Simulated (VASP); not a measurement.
# InSe (R3m) in VASP: further runs

InSe is run at these levels: r2SCAN, PBE; tasks: single point.

Program: VASP 6.6.1. These are calculated values, not measurements. Logs are shortened: lines on timing, memory, paths and dates and some standing lists are left out, and cuts for length are marked.

**What was measured.**

From “The Interaction of Hydrogen with the van der Waals Crystal γ-InSe”, 2020, pmc:7321205, for a bulk crystal of InSe at 300 K: band gap 1.25 eV.

The results are compared with them further down.

## 1. The cell of the first run

The structure is trigonal, space group R3m (No. 160). The conventional cell has a = 3.973 Å, b = 3.973 Å, c = 25.150 Å, α = 90.00°, β = 90.00°, γ = 120.00°. Within 3.5 Å of In (site symmetry 3m) lie 3 Se at 2.62 Å and 1 In at 2.80 Å. In (site symmetry 3m) has 3 Se at 2.62 Å and 1 In at 2.80 Å within 3.5 Å. Within 3.5 Å of Se (site symmetry 3m) lie 3 In at 2.62 Å. Within 3.5 Å of Se (site symmetry 3m) lie 3 In at 2.62 Å.

## 2. Single point, r2SCAN

Contents of POSCAR:

```
InSe
1.0
    1.9865767768      1.1469506368      8.3833539979
   -1.9865767768      1.1469506368      8.3833539979
    0.0000000000     -2.2939012737      8.3833539979
In Se
2 2
Direct
    0.8886000000      0.8886000000      0.8886000000
    0.0000000000      0.0000000000      0.0000000000
    0.1719000000      0.1719000000      0.1719000000
    0.3835000000      0.3835000000      0.3835000000
```

Contents of INCAR.step1:

```
SYSTEM = InSe
  PREC = Accurate
  ENCUT = 520
  ISMEAR = -1
  SIGMA = 0.05
  LREAL = .FALSE.
  LASPH = .TRUE.
  NELM = 80
  NBANDS = 27
  GGA = PE
  ALGO = Normal
  EDIFF = 1E-4
  LWAVE = .TRUE.
  LCHARG = .FALSE.
```

Contents of INCAR.step2:

```
SYSTEM = InSe
  PREC = Accurate
  ENCUT = 520
  EDIFF = 1E-7
  ISMEAR = -1
  SIGMA = 0.05
  LREAL = .FALSE.
  LASPH = .TRUE.
  NELM = 80
  ALGO = Normal
  ISIF = 2
  LWAVE = .FALSE.
  LCHARG = .FALSE.
  METAGGA = R2SCAN
  LMIXTAU = .TRUE.
  NBANDS = 27
  ISTART = 1
```

Contents of KPOINTS:

```
Automatic mesh
0
G
  8 8 8
  0 0 0
```

Potentials or basis: VASP PAW PBE potentials, release 64 (In_d, Se).

Launch:

```sh
cat potpaw_PBE.64/In_d/POTCAR potpaw_PBE.64/Se/POTCAR > POTCAR
cp INCAR.step1 INCAR
mpirun -np 1 vasp_std > vasp.out
cp INCAR.step2 INCAR
mpirun -np 1 vasp_std > vasp.out
```

OUTCAR:

```text
SYSTEM = InSe
   PREC = Accurate
   ENCUT = 520
   EDIFF = 1E-7
   ISMEAR = -1
   LREAL = .FALSE.
   LASPH = .TRUE.
   NELM = 80
   ISIF = 2
   METAGGA = R2SCAN
   ISTART = 1

 ion  position               nearest neighbor table
   1  0.889  0.889  0.889-   3 2.62   3 2.62   3 2.62   2 2.80
   2  0.000  0.000  0.000-   4 2.62   4 2.62   4 2.62   1 2.80
   3  0.172  0.172  0.172-   1 2.62   1 2.62   1 2.62
   4  0.383  0.383  0.383-   2 2.62   2 2.62   2 2.62

  LATTYP: Found a trigonal (rhomboedric) cell.
 ALAT       =     8.6915250277
 COS(alpha) =     0.8955162542

  Lattice vectors:

 A1 = (   1.9865767768,   1.1469506368,   8.3833539979)
 A2 = (  -1.9865767768,   1.1469506368,   8.3833539979)
 A3 = (   0.0000000000,  -2.2939012737,   8.3833539979)

Analysis of symmetry for initial positions (statically):
=====================================================================
 Subroutine PRICEL returns:
 Original cell was already a primitive cell.

 Routine SETGRP: Setting up the symmetry group for a
 trigonal (rhombohedral) supercell.

 Subroutine GETGRP returns: Found  6 space group operations
 (whereof  6 operations were pure point group operations)
 out of a pool of 12 trial point group operations.

The static configuration has the point symmetry C_3v.

Analysis of symmetry for dynamics (positions and initial velocities):
=====================================================================
 Subroutine PRICEL returns:
 Original cell was already a primitive cell.

 Routine SETGRP: Setting up the symmetry group for a
 trigonal (rhombohedral) supercell.

 Subroutine GETGRP returns: Found  6 space group operations
 (whereof  6 operations were pure point group operations)
 out of a pool of 12 trial point group operations.

The dynamic configuration has the point symmetry C_3v.

 Subroutine INISYM returns: Found  6 space group operations
 (whereof  6 operations are pure point group operations),
 and found     1 'primitive' translations

----------------------------------------------------------------------------------------

                                     Primitive cell

  volume of cell :     114.6091

  direct lattice vectors                    reciprocal lattice vectors
[... 88 lines left out ...]
   LASPH  =      T    aspherical Exc in radial PAW
   ENCUT  =  520.0 eV  38.22 Ry    6.18 a.u.  16.16 16.16 16.16*2*pi/ulx,y,z
   NELM   =     80;   NELMIN=  2; NELMDL=  0     # of ELM steps
   EDIFF  = 0.1E-06   stopping-criterion for ELM
   LREAL  =      F    real-space projection
   EDIFFG = 0.1E-05   stopping-criterion for IOM
   NSW    =      0    number of steps for IOM
   IBRION =     -1    ionic relax: 0-MD 1-quasi-New 2-CG
   NFREE  =      0    steps in history (QN), initial steepest desc. (CG)
   ISIF   =      2    stress and relaxation
   ISYM   =      2    0-nonsym 1-usesym 2-fastsym
   POTIM  = 0.5000    time-step for ionic-motion
   TEBEG  =    0.0;   TEEND  =   0.0 temperature during run
   PSTRESS=    0.0 pullay stress
   NELECT =      38.0000    total number of electrons
   NUPDOWN=      -1.0000    fix difference up-down
   EMIN   =  10.00;   EMAX   =-10.00  energy-range for DOS
   EFERMI =   0.00;   METHOD = LEGACY
   ISMEAR =    -1;   SIGMA  =   0.05  broadening in eV -4-tet -1-fermi 0-gaus
   EFERMI_NEDOS =   21; number of points for ismear=-14 and -15
   IALGO  =     38    algorithm
   IMIX   =      4    mixing-type and parameters
     AMIX     =   0.40;   BMIX     =  1.00
     AMIX_MAG =   1.60;   BMIX_MAG =  1.00
  volume/ion in A,a.u.               =      28.65       193.36
  Fermi-wavevector in a.u.,A,eV,Ry     =   1.133086  2.141223 17.468310  1.283885
  Thomas-Fermi vector in A             =   2.269788
   LORBIT       =      0    0 simple, 1 ext, 2 COOP (PROOUT), +10 PAW based schemes
   METAGGA = R2SCAN    functional components
   LHFCALC =     F    Hartree Fock is set to
   AEXX    =    0.0000 exact exchange contribution
   IVDW    =     0    specifies the selected vdW correction
   LEPSILON=     F    determine dielectric tensor
   LRPA    =     F    only Hartree local field effects (RPA)
 non-spin polarized calculation
  energy-cutoff  :      520.00
  volume of cell :      114.61
 maximum number of plane-waves:      3139
 NGX is ok and might be reduce to    70

 number of electron      38.0000000 magnetization

 Free energy of the ion-electron system (eV)
  ---------------------------------------------------
  ext. energy  EPLUGINS =         0.00000000
  ---------------------------------------------------
  free energy    TOTEN  =       -76.43065827 eV

  energy without entropy =      -76.43065775  energy(sigma->0) =      -76.43065801

 E-fermi :   4.5565     XC(G=0):  -9.5337

 val. band max:        4.0849876519   @ k =   0.5000   0.5000   0.5000
 cond. band min:       5.0074292070   @ k =   0.5000   0.5000   0.5000
 fundamental gap:      0.9224415552
 Fermi energy:         4.5564721637

 k-point     1 :       0.0000    0.0000    0.0000
  band No.  band energies     occupation
      1     -11.2457      2.00000
      2     -11.0661      2.00000
      3     -11.0661      2.00000
      4     -10.9824      2.00000
      5     -10.9824      2.00000
      6     -10.9424      2.00000
[... 709 lines left out ...]
     26      11.1117      0.00000
     27      11.5866      0.00000

 [... further k-points ...]

------------------------ aborting loop because EDIFF is reached ----------------------------------------

  FORCE on cell =-STRESS in cart. coord.  units (eV):
  Direction    XX          YY          ZZ          XY          YZ          ZX
  --------------------------------------------------------------------------------------
  -------------------------------------------------------------------------------------
  Total        1.9289970      1.9289970      1.0388958      0.0000000     -0.0000000      0.0000000
  in kB       26.9664015     26.9664015     14.5232374      0.0000000     -0.0000000      0.0000000
  external PRESSURE =      22.8186802 kB  Pullay stress =       0.0000000 kB

 VOLUME and BASIS-vectors are now :
 -----------------------------------------------------------------------------
  energy-cutoff  :      520.00
  volume of cell :      114.61
      direct lattice vectors                 reciprocal lattice vectors
     1.986576777  1.146950637  8.383353998     0.251689240  0.145312851  0.039761333
    -1.986576777  1.146950637  8.383353998    -0.251689240  0.145312851  0.039761333
     0.000000000 -2.293901274  8.383353998     0.000000000 -0.290625701  0.039761333

 POSITION                                       TOTAL-FORCE (eV/Angst)
 -----------------------------------------------------------------------------------
      0.00000     -0.00000     22.34835         0.000000     -0.000000      0.334176
      0.00000      0.00000      0.00000         0.000000      0.000000     -0.318703
      0.00000     -0.00000      4.32330         0.000000      0.000000     -0.203622
      0.00000     -0.00000      9.64505         0.000000     -0.000000      0.188149
 -----------------------------------------------------------------------------------
    total drift:                               -0.000000     -0.000000      0.000030

  FREE ENERGIE OF THE ION-ELECTRON SYSTEM (eV)
  ---------------------------------------------------
  free  energy   TOTEN  =       -76.4306582679 eV

  energy  without entropy=      -76.4306577543  energy(sigma->0) =      -76.43065801
```

It took 39 min on 1 thread of Intel Xeon 6975P-C (Granite Rapids), shared host; peak memory 0.85 GiB.

What came out:

```
Free energy            : -76.4307 eV
Pressure               : 2.3 GPa
Largest force          : 0.334 eV/Å
Band gap on the k mesh : 0.92 eV
```

Forces in eV/Å, atoms in the order of the input:
```
In   0.000  0.000  0.334
In   0.000  0.000 -0.319
Se   0.000  0.000 -0.204
Se   0.000  0.000  0.188
```

Caveat: the PAW data sets were made with another functional, which shifts forces and pressure a little; spin-orbit coupling is left out, which moves the levels of the heavy elements.

(Continued in part 2 of 2.)
